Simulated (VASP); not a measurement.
TeAs2S2: single point with PBE

TeAs2S2:

```xyz
5
Lattice="1.8739 1.0819 9.2964 -1.8739 1.0819 9.2964 0.0000 -2.1637 9.2964" Properties=species:S:1:pos:R:3 pbc="T T T"
As    0.0000    0.0000   11.2698
As    0.0000    0.0000   16.6194
S     0.0000    0.0000    6.0284
S     0.0000    0.0000   21.8609
Te    0.0000    0.0000    0.0000
```

This cell differs from its parent crystal: epitaxial xy strain -0.5%.

- Program: VASP 6.6.1
- Task: single point
- Functional: PBE
- Potentials or basis: VASP PAW PBE potentials, release 64 (As, S, Te)
- Cutoff: 520 eV
- k mesh: 8 × 8 × 8
- Occupations: fermi-dirac, width 0.02 eV
- Spin: no spin polarisation
- Dipole correction: no
- Further INCAR settings: ALGO = Normal; EDIFF = 1e-06; NBANDS = 22

- Pressure: 2.6 GPa
- Largest force: 0.047 eV/Å
- Band gap on the k mesh: 0.66 eV

Forces on the atoms (eV/Å):
```
As   0.000  0.000  0.018
As   0.000  0.000 -0.018
S    0.000  0.000 -0.047
S    0.000  0.000  0.047
Te   0.000  0.000  0.000
```

Stress tensor (GPa, compression positive):
```
2.76 0.00 0.00
0.00 2.76 0.00
0.00 0.00 2.22
```

Levels at points of the mesh, in eV from the valence-band top:
| k point | band 11 | band 12 | band 13 | band 14 | band 15 | band 16 | band 17 | band 18 |
| --- | --- | --- | --- | --- | --- | --- | --- | --- |
| (0.00, 0.00, 0.00) | -1.97 | -0.24 | -0.17 | -0.17 | 0.99 | 1.00 | 1.00 | 2.69 |
| (0.50, 0.00, 0.00) | -3.05 | -2.18 | -0.82 | -0.69 | 0.81 | 1.79 | 2.85 | 3.44 |
| (0.50, 0.50, 0.00) | -2.11 | -1.74 | -1.32 | -1.01 | 1.14 | 1.64 | 2.24 | 3.50 |
| (0.50, 0.50, 0.50) | -1.39 | -0.28 | -0.23 | -0.23 | 0.97 | 1.20 | 1.20 | 2.49 |

Run time: 19 min on 1 thread of AMD EPYC 7R43 64-Core Processor (Zen 3), with other jobs on the host, peak memory 0.77 GiB.

Caveat: the cell differs from its parent crystal (epitaxial xy strain -0.5%); semilocal functionals underestimate gaps, and a narrow one can read as zero; spin-orbit coupling is left out, which moves the levels of the heavy elements. A k mesh can miss the band edges.
